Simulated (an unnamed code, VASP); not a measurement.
# One calculation of TiSeS, two programs

File POSCAR:

```
TiSeS
1.0
    3.4223481313      0.0000000000      0.0000000000
   -1.7111740657      2.9638404223      0.0000000000
    0.0000000000      0.0000000000     30.7862654008
Ti S Se
1 1 1
Direct
    0.3333333333      0.6666666667      0.2951734805
    0.6666666667      0.3333333333      0.3410716805
    0.6666666667      0.3333333333      0.2407693013
```

File INCAR.step1:

```
SYSTEM = TiSeS
  PREC = Accurate
  ENCUT = 440
  ISMEAR = 0
  SIGMA = 0.01
  LREAL = .FALSE.
  LASPH = .TRUE.
  NELM = 120
  LDIPOL = .TRUE.
  IDIPOL = 3
  DIPOL = 0.5 0.5 0.292
  NBANDS = 19
  GGA = PE
  ALGO = Normal
  EDIFF = 1E-5
  LWAVE = .TRUE.
  LCHARG = .FALSE.
  GGA_COMPAT = .FALSE.
  NELMDL = -8
```

Contents of INCAR.step2:

```
SYSTEM = TiSeS
  PREC = Accurate
  ENCUT = 440
  EDIFF = 1E-6
  ISMEAR = 0
  SIGMA = 0.01
  LREAL = .FALSE.
  LASPH = .TRUE.
  NELM = 120
  ALGO = Normal
  ISIF = 2
  LWAVE = .FALSE.
  LCHARG = .FALSE.
  LDIPOL = .TRUE.
  IDIPOL = 3
  DIPOL = 0.5 0.5 0.292
  METAGGA = R2SCAN
  LMIXTAU = .TRUE.
  NBANDS = 19
  ISTART = 1
  GGA_COMPAT = .FALSE.
```

KPOINTS

```
Automatic mesh
0
G
  12 12 1
  0 0 0
```

Input for the unnamed code:

```yaml
crystal:
  lattice:
    - [3.4223481313, 0.0, 0.0]
    - [-1.7111740657, 2.9638404223, 0.0]
    - [0.0, 0.0, 30.7862654008]
  atoms:
    - { symbol: Ti, position: [0.3333333333, 0.6666666667, 0.2951734805] }
    - { symbol: S, position: [0.6666666667, 0.3333333333, 0.3410716805] }
    - { symbol: Se, position: [0.6666666667, 0.3333333333, 0.2407693013] }
  periodic: [true, true, false]
kpoints:
  mp_grid: { grid: [12, 12, 1] }
  band_path:
    path:
      - [0.0, 0.0, 0.0]
      - [0.5, 0.0, 0.0]
      - [0.3333333333, 0.3333333333, 0.0]
      - [0.0, 0.40625, 0.0]
      - [0.45, 0.0, 0.0]
    npoints: 1
hamiltonian:
  xc: r2scan
scf:
  occupations: { method: fixed }
  n_extra_bands: 4
output:
  forces: true
  stress: true
  eigenvalues: true
```

Alike in both runs: task single point; functional r2SCAN; k mesh 12 × 12 × 1; no spin polarisation.

```csv
,VASP,unnamed code
version,VASP 6.6.1,unnamed code
potentials or method,"VASP PAW PBE potentials, release 64 (Ti_sv, S, Se)","plane waves, PAW"
plane-wave cutoff (eV),440,500
occupations,"gaussian, width 0.01 eV",fixed
valence electrons in the cell,24,34
```

The unnamed code gave:

```
gap on the k mesh at the Fermi level (eV) : 0.94
rms of the force components (eV/Å)        : 0.001
```

Question: Which values does VASP return?

Answer: gap on the k mesh at the Fermi level (eV): 0.94; rms of the force components (eV/Å): 0.014.

VASP's potentials were made for PBE, not for r2SCAN. Atom by atom the forces differ by 0.015 eV/Å (rms over components). VASP's potentials hold 24 valence electrons a cell and the unnamed code's 34, so a difference there can come from the potentials and not from the codes.

Cost of the runs:

|  | unnamed code | VASP |
| --- | --- | --- |
| wall time | 24 s | not given |
| run on | 2 threads | 1 core |
| processor | Arm Neoverse V1 | Intel Xeon 8481C |
| launch command | `dft run input.yaml --threads 2 --pin off --max-ram 2764MiB --backend cpu --events-out ev --progress --plain --runs-dir out` | `mpirun -np 1 vasp_std > vasp.out` |

Each time is that of a single run on a host shared with other jobs, which can slow it. A run may also have computed things that aren't shown. The unnamed code was a development build.
